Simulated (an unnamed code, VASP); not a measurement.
Two plane-wave programs on LiNbO3

```
CELL_PARAMETERS angstrom
2.51646 1.45288 4.40772
-2.51646 1.45288 4.40772
0.00000 -2.90576 4.40772
ATOMIC_POSITIONS crystal
Li 0.75000 0.75000 0.75000
Li 0.25000 0.25000 0.25000
Nb 0.50000 0.50000 0.50000
Nb 0.00000 0.00000 0.00000
O 0.61259 0.88741 0.25000
O 0.25000 0.61259 0.88741
O 0.88741 0.25000 0.61259
O 0.75000 0.38741 0.11259
O 0.38741 0.11259 0.75000
O 0.11259 0.75000 0.38741
```

Change from the starting cell: volume scaled by 0.94, ions relaxed.

Alike in both runs: functional PBE; k mesh 7 × 7 × 7; occupations fermi-dirac, width 0.02 eV; no spin polarisation.

The unnamed code relaxed the structure, and its values are those at the end. VASP's run is a single point on that final structure, the one shown.

```csv
,VASP,unnamed code
version,VASP 6.6.1,unnamed code
potentials or method,"VASP PAW PBE potentials, release 64 (Li_sv, Nb_sv, O)","plane-wave PAW, scalar-relativistic"
plane-wave cutoff (eV),520,420
valence electrons in the cell,68,68
```

|  | VASP | unnamed code | unnamed code less VASP |
| --- | --- | --- | --- |
| gap on the k mesh at the Fermi level (eV) | 2.75 | 2.77 | +0.014 |
| rms of the force components (eV/Å) | 0.027 | 0.007 | -0.0205 |

With one functional, cell and mesh, what is left measures potentials, basis and numerics. The unnamed code's warnings: stress scf threshold loose.

Noted on VASP's run: the cutoff is under 1.25 times that of the potentials, so the pressure is a little rough.

How long it took:

- unnamed code: 12 s of wall time on 4 threads of an Arm Neoverse V1, started by `dft run input.yaml --threads 4 --pin off --max-ram 8192MiB --backend cpu --events-out ev --progress --plain --runs-dir out`.

Each run was timed once on a host shared with other jobs, which can slow it. The unnamed code's time covers its whole relaxation, of 4 steps. The unnamed code was a development build.
